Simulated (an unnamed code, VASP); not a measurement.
**WBrCl3O in VASP and in the unnamed code**

```
CELL_PARAMETERS angstrom
3.95995 -0.00176 0.01231
1.96690 6.16319 -0.12475
1.99679 -0.06822 6.02486
ATOMIC_POSITIONS crystal
W 0.01111 0.99765 0.99619
Br 0.80226 0.20282 0.34245
Cl 0.01108 0.32137 0.81811
Cl 0.15021 0.67520 0.17569
Cl 0.34095 0.80495 0.67144
O 0.56239 0.99802 0.99613
```

Alike in both runs: task single point; functional PBE; dispersion D3(BJ); k mesh 8 × 6 × 6; occupations gaussian, width 0.05 eV; no spin polarisation.

```csv
,VASP,unnamed code
version,VASP 6.6.1,unnamed code
potentials or method,"VASP PAW PBE potentials, release 64 (W_sv, Br, Cl, O)","scalar-relativistic, plane waves, PAW"
plane-wave cutoff (eV),520,420
valence electrons in the cell,48,48
```

```csv
,VASP,unnamed code,unnamed code less VASP
gap on the k mesh at the Fermi level (eV),1.60,1.59,-0.004
least direct gap on the mesh (eV),1.60,1.59,-0.004
pressure (GPa),0.1,-0.1,-0.19
"traceless stress, the component that is largest in VASP (GPa)",2.90,3.13,+0.233
rms of the force components (eV/Å),0.268,0.357,+0.0899
```

Atom by atom the forces differ by 0.120 eV/Å (rms over components).

Neither program's run includes spin-orbit coupling.

Cost of the runs:

- unnamed code: 15 s of wall time on 1 thread of an AMD EPYC 9R45 (Zen 5), started by `dft run input.yaml --threads 1 --pin off --max-ram 2560MiB --backend cpu --events-out ev --progress --plain --runs-dir out`.

Each run was timed once on a shared host, so it is rough. A run may also have computed things that aren't shown. The unnamed code was a development build.
